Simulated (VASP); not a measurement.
SiGe4, 5 atoms in the cell. It takes space group I4/m (No. 87, tetragonal). The conventional cell has a = 6.634 Å, b = 6.634 Å, c = 4.196 Å, α = 90.00°, β = 90.00°, γ = 90.00°. Si (site symmetry 4/m) has 12 Ge at 2.97 Å within 3.9 Å. Within 3.9 Å of Ge (site symmetry m) lie 9 Ge at 2.97 Å and 3 Si at 2.97 Å. 

| Property | Result |
| --- | --- |
| Program | VASP 6.6.1 |
| Task | single point |
| Functional | PBE |
| Potentials or basis | VASP PAW PBE potentials, release 64 (Si, Ge_d) |
| Cutoff | 520 eV |
| k mesh | 6 × 6 × 6 |
| Occupations | gaussian, width 0.1 eV |
| Spin | no spin polarisation |
| Dipole correction | no |
| Further INCAR settings | ALGO = Normal; EDIFF = 1e-07; NBANDS = 38 |

Potentials or basis: VASP PAW PBE potentials, release 64 (Si, Ge_d).

Run with:

```console
$ cat potpaw_PBE.64/Si/POTCAR potpaw_PBE.64/Ge_d/POTCAR > POTCAR
$ mpirun -np 1 vasp_std > vasp.out
```

Hardware: 1 thread of Intel(R) Xeon(R) 6975P-C (Granite Rapids) (shared host).

Q: Estimate the wall time of this run.

A: Wall time 85 s on 1 thread of Intel(R) Xeon(R) 6975P-C (Granite Rapids), on a shared host, peak memory 0.29 GiB. Counts: scf iterations 14, k points 36.
